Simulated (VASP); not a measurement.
# Pb (Im-3m) in VASP: a series of runs

Pb is run at these levels: PBEsol; tasks: single point, relaxation of cell and atoms.

Program: VASP 6.6.1. These are calculated values, not measurements. Logs are shortened: lines on timing, memory, paths and dates and some standing lists are left out, and cuts for length are marked.

**1. The cell of the first run**

Symmetry: Im-3m, No. 229, cubic system. The conventional cell has a = 3.861 Å, b = 3.861 Å, c = 3.861 Å, α = 90.00°, β = 90.00°, γ = 90.00°. Within 4.4 Å of Pb (site symmetry m-3m) lie 14 Pb at 3.34 to 3.86 Å.

This isn't the form of Pb at room conditions, which is fcc.

**2. Single point, PBEsol**

INCAR reads:

```
SYSTEM = Pb
PREC = Accurate
ENCUT = 500
EDIFF = 1E-6
ISMEAR = 1
SIGMA = 0.15
LREAL = .False.
LASPH = .True.
NELM = 120
ALGO = Normal
ISIF = 2
LWAVE = .False.
LCHARG = .True.
GGA = PS
LELF = .True.
LVHAR = .True.
NBANDS = 13
GGA_COMPAT = .False.
```

KPOINTS reads:

```
regular mesh
0
Gamma
  12 12 12
  0 0 0
```

POSCAR reads:

```
Pb
1.0
   -1.9303285812      1.9303285812      1.9303285812
    1.9303285812     -1.9303285812      1.9303285812
    1.9303285812      1.9303285812     -1.9303285812
Pb
1
Direct
    0.0000000000      0.0000000000      0.0000000000
```

Potentials or basis: VASP PAW PBE potentials, release 64 (Pb_d).

Command:

```
> cat potpaw_PBE.64/Pb_d/POTCAR > POTCAR
> mpirun -np 1 vasp_std > vasp.out
```

OUTCAR:

```text
SYSTEM = Pb
   PREC = Accurate
   ENCUT = 500
   EDIFF = 1E-6
   ISMEAR = 1
   LREAL = .False.
   LASPH = .True.
   NELM = 120
   ISIF = 2
   GGA = PS

 ion  position               nearest neighbor table
   1  0.000  0.000  0.000-

  LATTYP: Found a body centered cubic cell.
 ALAT       =     3.8606571624

  Lattice vectors:

 A1 = (  -1.9303285812,   1.9303285812,   1.9303285812)
 A2 = (   1.9303285812,  -1.9303285812,   1.9303285812)
 A3 = (   1.9303285812,   1.9303285812,  -1.9303285812)

Analysis of symmetry for initial positions (statically):
=====================================================================
 Subroutine PRICEL returns:
 Original cell was already a primitive cell.

 Routine SETGRP: Setting up the symmetry group for a
 body centered cubic supercell.

 Subroutine GETGRP returns: Found 48 space group operations
 (whereof 48 operations were pure point group operations)
 out of a pool of 48 trial point group operations.

The static configuration has the point symmetry O_h .

Analysis of symmetry for dynamics (positions and initial velocities):
=====================================================================
 Subroutine PRICEL returns:
 Original cell was already a primitive cell.

 Routine SETGRP: Setting up the symmetry group for a
 body centered cubic supercell.

 Subroutine GETGRP returns: Found 48 space group operations
 (whereof 48 operations were pure point group operations)
 out of a pool of 48 trial point group operations.

The dynamic configuration has the point symmetry O_h .

 Subroutine INISYM returns: Found 48 space group operations
 (whereof 48 operations are pure point group operations),
 and found     1 'primitive' translations

----------------------------------------------------------------------------------------

                                     Primitive cell

  volume of cell :      28.7709

  direct lattice vectors                    reciprocal lattice vectors
    -1.930328581  1.930328581  1.930328581     0.000000000  0.259023259  0.259023259
     1.930328581 -1.930328581  1.930328581     0.259023259  0.000000000  0.259023259
     1.930328581  1.930328581 -1.930328581     0.259023259  0.259023259  0.000000000

  length of vectors
     3.343427178  3.343427178  3.343427178     0.366314206  0.366314206  0.366314206

  position of ions in fractional coordinates (direct lattice)
     0.000000000  0.000000000  0.000000000

  ion indices of the primitive-cell ions
   primitive index   ion index
                 1           1

----------------------------------------------------------------------------------------

 KPOINTS: regular mesh

Automatic generation of k-mesh.
 Grid dimensions read from file:
 generate k-points for:   12   12   12

 Generating k-lattice:

  Cartesian coordinates                     Fractional coordinates (reciprocal lattice)
     0.000000000  0.021585272  0.021585272     0.083333333  0.000000000  0.000000000
     0.021585272  0.000000000  0.021585272     0.000000000  0.083333333  0.000000000
     0.021585272  0.021585272  0.000000000     0.000000000  0.000000000  0.083333333

  Length of vectors
     0.030526184  0.030526184  0.030526184

  Shift w.r.t. Gamma in fractional coordinates (k-lattice)
     0.000000000  0.000000000  0.000000000

 Subroutine IBZKPT returns following result:
 ===========================================

 Found     72 irreducible k-points:

 Following reciprocal coordinates:
            Coordinates               Weight
  0.000000  0.000000  0.000000      1.000000
  0.083333  0.000000  0.000000     12.000000
  0.166667  0.000000  0.000000     12.000000
  0.250000  0.000000  0.000000     12.000000
  0.333333  0.000000  0.000000     12.000000
  0.416667  0.000000  0.000000     12.000000
[... 16 lines left out ...]
  0.333333  0.083333  0.083333     24.000000
  0.416667  0.083333  0.083333     12.000000
 [... further k-points ...]
   k-points           NKPTS =     72   k-points in BZ     NKDIM =     72   number of bands    NBANDS=     13
   number of dos      NEDOS =    301   number of ions     NIONS =      1
   total plane-waves  NPLWV =  13824
   dimension x,y,z NGX =    24 NGY =   24 NGZ =   24
   dimension x,y,z NGXF=    48 NGYF=   48 NGZF=   48
   ions per type =               1
   NGX,Y,Z   is equivalent  to a cutoff of  11.93, 11.93, 11.93 a.u.
   NGXF,Y,Z  is equivalent  to a cutoff of  23.87, 23.87, 23.87 a.u.
 SYSTEM =  Pb
   PREC   = accura    normal or accurate (medium, high low for compatibility)
   ISTART =      0    job   : 0-new  1-cont  2-samecut
   ICHARG =      2    charge: 1-file 2-atom 10-const
   ISPIN  =      1    spin polarized calculation?
   LNONCOLLINEAR =      F non collinear calculations
   LSORBIT =      F    spin-orbit coupling
   LASPH  =      T    aspherical Exc in radial PAW
   ENCUT  =  500.0 eV  36.75 Ry    6.06 a.u.   6.10  6.10  6.10*2*pi/ulx,y,z
   NELM   =    120;   NELMIN=  2; NELMDL= -5     # of ELM steps
   EDIFF  = 0.1E-05   stopping-criterion for ELM
   LREAL  =      F    real-space projection
   EDIFFG = 0.1E-04   stopping-criterion for IOM
   NSW    =      0    number of steps for IOM
   IBRION =     -1    ionic relax: 0-MD 1-quasi-New 2-CG
   NFREE  =      0    steps in history (QN), initial steepest desc. (CG)
   ISIF   =      2    stress and relaxation
   ISYM   =      2    0-nonsym 1-usesym 2-fastsym
   POTIM  = 0.5000    time-step for ionic-motion
   TEBEG  =    0.0;   TEEND  =   0.0 temperature during run
   PSTRESS=    0.0 pullay stress
   NELECT =      14.0000    total number of electrons
   NUPDOWN=      -1.0000    fix difference up-down
   EMIN   =  10.00;   EMAX   =-10.00  energy-range for DOS
   EFERMI =   0.00;   METHOD = LEGACY
   ISMEAR =     1;   SIGMA  =   0.15  broadening in eV -4-tet -1-fermi 0-gaus
   EFERMI_NEDOS =   21; number of points for ismear=-14 and -15
   IALGO  =     38    algorithm
   IMIX   =      4    mixing-type and parameters
     AMIX     =   0.40;   BMIX     =  1.00
     AMIX_MAG =   1.60;   BMIX_MAG =  1.00
  volume/ion in A,a.u.               =      28.77       194.16
  Fermi-wavevector in a.u.,A,eV,Ry     =   1.287655  2.433316 22.559222  1.658056
  Thomas-Fermi vector in A             =   2.419656
   LORBIT       =      0    0 simple, 1 ext, 2 COOP (PROOUT), +10 PAW based schemes
   GGA     = PS    functional components
   LHFCALC =     F    Hartree Fock is set to
   AEXX    =    0.0000 exact exchange contribution
   IVDW    =     0    specifies the selected vdW correction
   LEPSILON=     F    determine dielectric tensor
   LRPA    =     F    only Hartree local field effects (RPA)
 non-spin polarized calculation
 Methfessel and Paxton  Order N= 1 SIGMA  =   0.15
  energy-cutoff  :      500.00
  volume of cell :       28.77
 maximum number of plane-waves:       746
   NGX = 13   NGY = 13   NGZ = 13

 number of electron      14.0000008 magnetization

 Free energy of the ion-electron system (eV)
  ---------------------------------------------------
  ext. energy  EPLUGINS =         0.00000000
  ---------------------------------------------------
  free energy    TOTEN  =        -3.94598584 eV

  energy without entropy =       -3.94587134  energy(sigma->0) =       -3.94594767

 E-fermi :   7.7255     XC(G=0): -10.5986

 val. band max:        7.6939525954   @ k =  -0.3333   0.3333   0.3333
 cond. band min:       7.7850343964   @ k =   0.5000   0.5000   0.4167
 fundamental gap:      0.0910818010
 Fermi energy:         7.7255226107

 k-point     1 :       0.0000    0.0000    0.0000
  band No.  band energies     occupation
      1      -9.3900      2.00000
      2      -9.3900      2.00000
      3      -9.3900      2.00000
      4      -9.1096      2.00000
      5      -9.1096      2.00000
      6      -4.4360      2.00000
      7      15.8280      0.00000
      8      15.8280      0.00000
      9      15.8280      0.00000
     10      18.8883      0.00000
     11      18.8883      0.00000
     12      18.8883      0.00000
     13      20.4048      0.00000

 k-point     2 :       0.0833    0.0000    0.0000
  band No.  band energies     occupation
      1      -9.3969      2.00000
      2      -9.3822      2.00000
      3      -9.3611      2.00000
      4      -9.1172      2.00000
      5      -9.1102      2.00000
      6      -4.2865      2.00000
      7      14.3240      0.00000
      8      15.3087      0.00000
      9      15.5987      0.00000
     10      18.1054      0.00000
     11      18.5926      0.00000
     12      18.7827      0.00000
     13      21.1528      0.00000

 k-point     3 :       0.1667    0.0000    0.0000
  band No.  band energies     occupation
      1      -9.4157      2.00000
      2      -9.3658      2.00000
      3      -9.2809      2.00000
      4      -9.1350      2.00000
      5      -9.1117      2.00000
      6      -3.8366      2.00000
      7      11.6391      0.00000
      8      14.2097      0.00000
      9      14.9749      0.00000
     10      17.1520      0.00000
     11      18.0510      0.00000
     12      18.9454      0.00000
     13      21.5980      0.00000
[... 305 lines left out ...]
 k-point    23 :       0.3333    0.0833    0.0833
  band No.  band energies     occupation
      1      -9.4632      2.00000
      2      -9.3688      2.00000
      3      -9.1302      2.00000
      4      -9.1162      2.00000
      5      -9.0098      2.00000
      6      -0.6900      2.00000
      7       4.6468      2.00000
      8       9.7892     -0.00000
      9      11.4109      0.00000
     10      18.0774      0.00000
     11      19.0812      0.00000
     12      22.0432      0.00000
     13      22.7506      0.00000

 k-point    24 :       0.4167    0.0833    0.0833
  band No.  band energies     occupation
      1      -9.4687      2.00000
      2      -9.3712      2.00000
      3      -9.1241      2.00000
      4      -9.1159      2.00000
      5      -8.9898      2.00000
      6      -0.0582      2.00000
      7       3.7557      2.00000
      8       9.5669     -0.00000
      9      11.2741      0.00000
     10      17.9717      0.00000
     11      19.0001      0.00000
     12      22.6303      0.00000
     13      22.9238      0.00000

 [... further k-points ...]

------------------------ aborting loop because EDIFF is reached ----------------------------------------

  FORCE on cell =-STRESS in cart. coord.  units (eV):
  Direction    XX          YY          ZZ          XY          YZ          ZX
  --------------------------------------------------------------------------------------
  -------------------------------------------------------------------------------------
  Total        0.3509524      0.3509524      0.3509524     -0.0000000     -0.0000000      0.0000000
  in kB       19.5436254     19.5436254     19.5436254     -0.0000000     -0.0000000      0.0000000
  external PRESSURE =      19.5436254 kB  Pullay stress =       0.0000000 kB

 VOLUME and BASIS-vectors are now :
 -----------------------------------------------------------------------------
  energy-cutoff  :      500.00
  volume of cell :       28.77
      direct lattice vectors                 reciprocal lattice vectors
    -1.930328581  1.930328581  1.930328581     0.000000000  0.259023259  0.259023259
     1.930328581 -1.930328581  1.930328581     0.259023259  0.000000000  0.259023259
     1.930328581  1.930328581 -1.930328581     0.259023259  0.259023259  0.000000000

 POSITION                                       TOTAL-FORCE (eV/Angst)
 -----------------------------------------------------------------------------------
      0.00000      0.00000      0.00000        -0.000000     -0.000000      0.000000
 -----------------------------------------------------------------------------------
    total drift:                                0.000000      0.000000     -0.000000

  FREE ENERGIE OF THE ION-ELECTRON SYSTEM (eV)
  ---------------------------------------------------
  free  energy   TOTEN  =        -3.9459858379 eV

  energy  without entropy=       -3.9458713360  energy(sigma->0) =       -3.94594767
```

It took 12 s on 1 thread of Intel Xeon (Emerald Rapids), shared host; peak memory 0.15 GiB.

Results:

```yaml
Free_energy: -3.9460 eV
Pressure: 2.0 GPa
Band_gap_on_the_k_mesh: zero (bands 7 and 8 overlap by 10.34 eV)
```

Caveat: the PAW data sets were made with another functional, which shifts forces and pressure a little; spin-orbit coupling is left out, which moves the levels of the heavy elements.

**3. Single point, PBEsol**

This run uses another cell than the first one, of 26.34 Å³/atom.

INCAR reads:

```
ALGO = Normal ; EDIFF = 1E-6
ENCUT = 500 ; GGA = PS
GGA_COMPAT = False ; ISIF = 2
ISMEAR = 1 ; LASPH = True
LCHARG = False ; LREAL = False
LWAVE = False ; NBANDS = 13
NELM = 120 ; PREC = Accurate
SIGMA = 0.15
```

KPOINTS reads:

```
k-points
0
Gamma
  12 12 12
```

POSCAR reads:

```
Pb
1.0
   -1.8743755408      1.8743755408      1.8743755408
    1.8743755408     -1.8743755408      1.8743755408
    1.8743755408      1.8743755408     -1.8743755408
Pb
1
Direct
    0.0000000000      0.0000000000      0.0000000000
```

Potentials or basis: VASP PAW PBE potentials, release 64 (Pb_d).

Command:

```
> cat potpaw_PBE.64/Pb_d/POTCAR > POTCAR
> mpirun -np 1 vasp_std > vasp.out
```

Run time: 11 s. Hardware: 1 thread of Intel Xeon 8481C, shared host; peak memory 0.15 GiB.

The run converged. Its results:

```
Free energy            : -3.8733 eV
Pressure               : 7.9 GPa
Band gap on the k mesh : zero (bands 7 and 8 overlap by 11.46 eV)
```

Levels at points of the mesh, in eV from the Fermi level:
```
           k point  band 3  band 4  band 5  band 6  band 7  band 8  band 9  band 10  band 11  band 12
(0.00, 0.00, 0.00)  -17.29  -16.93  -16.93  -12.90    8.91    8.91    8.91    11.21    11.21    11.21
(0.50, 0.00, 0.00)  -16.96  -16.94  -16.71   -8.05   -4.87    3.84    5.49     8.38     9.59    15.18
(0.50, 0.50, 0.50)  -16.77  -16.77  -16.77   -4.55   -0.63   -0.63   -0.63     4.69     4.69    17.01
```

Caveat: the cell stands under pressure; the PAW data sets were made with another functional, which shifts forces and pressure a little; spin-orbit coupling is left out, which moves the levels of the heavy elements.

**4. Single point, PBEsol**

This run uses another cell than the first one, of 29.91 Å³/atom.

INCAR reads:

```
SYSTEM = Pb
PREC = Accurate ; ENCUT = 500
EDIFF = 1E-6 ; ISMEAR = 1
SIGMA = 0.15 ; LREAL = .False.
LASPH = .True. ; NELM = 120
ALGO = Normal ; ISIF = 2
LWAVE = .False. ; LCHARG = .False.
GGA = PS ; NBANDS = 13
GGA_COMPAT = .False.
```

KPOINTS reads:

```
Automatic mesh
0
Gamma
  12 12 12
  0 0 0
```

POSCAR reads:

```
Pb
1.0
   -1.9554569428      1.9554569428      1.9554569428
    1.9554569428     -1.9554569428      1.9554569428
    1.9554569428      1.9554569428     -1.9554569428
Pb
1
Direct
    0.0000000000      0.0000000000      0.0000000000
```

Potentials or basis: VASP PAW PBE potentials, release 64 (Pb_d).

Command:

```
> cat potpaw_PBE.64/Pb_d/POTCAR > POTCAR
> mpirun -np 1 vasp_std > vasp.out
```

OUTCAR:

```text
SYSTEM = Pb
   PREC = Accurate
   ENCUT = 500
   EDIFF = 1E-6
   ISMEAR = 1
   LREAL = .False.
   LASPH = .True.
   NELM = 120
   ISIF = 2
   GGA = PS

 ion  position               nearest neighbor table
   1  0.000  0.000  0.000-

  LATTYP: Found a body centered cubic cell.
 ALAT       =     3.9109138856

  Lattice vectors:

 A1 = (  -1.9554569428,   1.9554569428,   1.9554569428)
 A2 = (   1.9554569428,  -1.9554569428,   1.9554569428)
 A3 = (   1.9554569428,   1.9554569428,  -1.9554569428)

Analysis of symmetry for initial positions (statically):
=====================================================================
 Subroutine PRICEL returns:
 Original cell was already a primitive cell.

 Routine SETGRP: Setting up the symmetry group for a
 body centered cubic supercell.

 Subroutine GETGRP returns: Found 48 space group operations
 (whereof 48 operations were pure point group operations)
 out of a pool of 48 trial point group operations.

The static configuration has the point symmetry O_h .

Analysis of symmetry for dynamics (positions and initial velocities):
[... 168 lines left out ...]
      2      -9.7998      2.00000
      3      -9.7998      2.00000
      4      -9.5479      2.00000
      5      -9.5479      2.00000
      6      -4.6090      2.00000
      7      15.0207      0.00000
      8      15.0207      0.00000
      9      15.0207      0.00000
     10      18.3850      0.00000
     11      18.3850      0.00000
     12      18.3850      0.00000
     13      19.3300      0.00000
[... 354 lines left out ...]
  band No.  band energies     occupation
      1      -9.8683      2.00000
      2      -9.7767      2.00000
      3      -9.5611      2.00000
      4      -9.5543      2.00000
      5      -9.4401      2.00000
      6      -0.4946      2.00000
      7       3.4834      2.00000
      8       9.0578     -0.00000
      9      10.7520      0.00000
     10      17.2195      0.00000
     11      18.3300      0.00000
     12      21.8047      0.00000
     13      22.2782      0.00000

 [... further k-points ...]

------------------------ aborting loop because EDIFF is reached ----------------------------------------

  FORCE on cell =-STRESS in cart. coord.  units (eV):
  Direction    XX          YY          ZZ          XY          YZ          ZX
  --------------------------------------------------------------------------------------
  -------------------------------------------------------------------------------------
  Total       -0.0039372     -0.0039372     -0.0039372     -0.0000000      0.0000000      0.0000000
  in kB       -0.2109099     -0.2109099     -0.2109099     -0.0000000      0.0000000      0.0000000
  external PRESSURE =      -0.2109099 kB  Pullay stress =       0.0000000 kB

 VOLUME and BASIS-vectors are now :
 -----------------------------------------------------------------------------
  energy-cutoff  :      500.00
  volume of cell :       29.91
      direct lattice vectors                 reciprocal lattice vectors
    -1.955456943  1.955456943  1.955456943     0.000000000  0.255694712  0.255694712
     1.955456943 -1.955456943  1.955456943     0.255694712  0.000000000  0.255694712
     1.955456943  1.955456943 -1.955456943     0.255694712  0.255694712  0.000000000

 POSITION                                       TOTAL-FORCE (eV/Angst)
 -----------------------------------------------------------------------------------
      0.00000      0.00000      0.00000         0.000000      0.000000     -0.000000
 -----------------------------------------------------------------------------------
    total drift:                               -0.000000     -0.000000     -0.000000

  FREE ENERGIE OF THE ION-ELECTRON SYSTEM (eV)
  ---------------------------------------------------
  free  energy   TOTEN  =        -3.9532795186 eV

  energy  without entropy=       -3.9533178211  energy(sigma->0) =       -3.95329229
```

stdout:

```text
POSCAR found type information on POSCAR Pb
 POSCAR found :  1 types and       1 ions
 scaLAPACK will be used
 -----------------------------------------------------------------------------
|                                                                             |
|                                                                             |
|     You enforced a specific xc type in the INCAR file but a different       |
|     I HOPE YOU KNOW WHAT YOU ARE DOING!                                     |
|                                                                             |
 -----------------------------------------------------------------------------

 LDA part: xc-table for (Slater+PW92), standard interpolation
 POSCAR, INCAR and KPOINTS ok, starting setup
 FFT: planning ... GRIDC
 FFT: planning ... GRID_SOFT
 FFT: planning ... GRID
 WAVECAR not read
 entering main loop
```

Wall time 20 s (1 thread of Intel Xeon 8481C, shared host); peak memory 0.17 GiB.

Results:

```
Free energy            : -3.9533 eV
Pressure               : 0.0 GPa
Band gap on the k mesh : zero (bands 7 and 8 overlap by 9.88 eV)
```

Levels at points of the mesh, in eV from the Fermi level:
| k point | band 5 | band 6 | band 7 | band 8 | band 9 | band 10 |
| --- | --- | --- | --- | --- | --- | --- |
| (0.00, 0.00, 0.00) | -16.79 | -11.85 | 7.78 | 7.78 | 7.78 | 11.14 |
| (0.50, 0.00, 0.00) | -16.63 | -7.88 | -4.12 | 3.52 | 5.21 | 7.66 |
| (0.50, 0.50, 0.50) | -16.67 | -5.08 | -0.38 | -0.38 | -0.38 | 4.60 |

Caveat: the PAW data sets were made with another functional, which shifts forces and pressure a little; spin-orbit coupling is left out, which moves the levels of the heavy elements.

(Part 1 of 2 ends here.)

The gap in the log of VASP goes by the Fermi energy; the results here count the filled bands.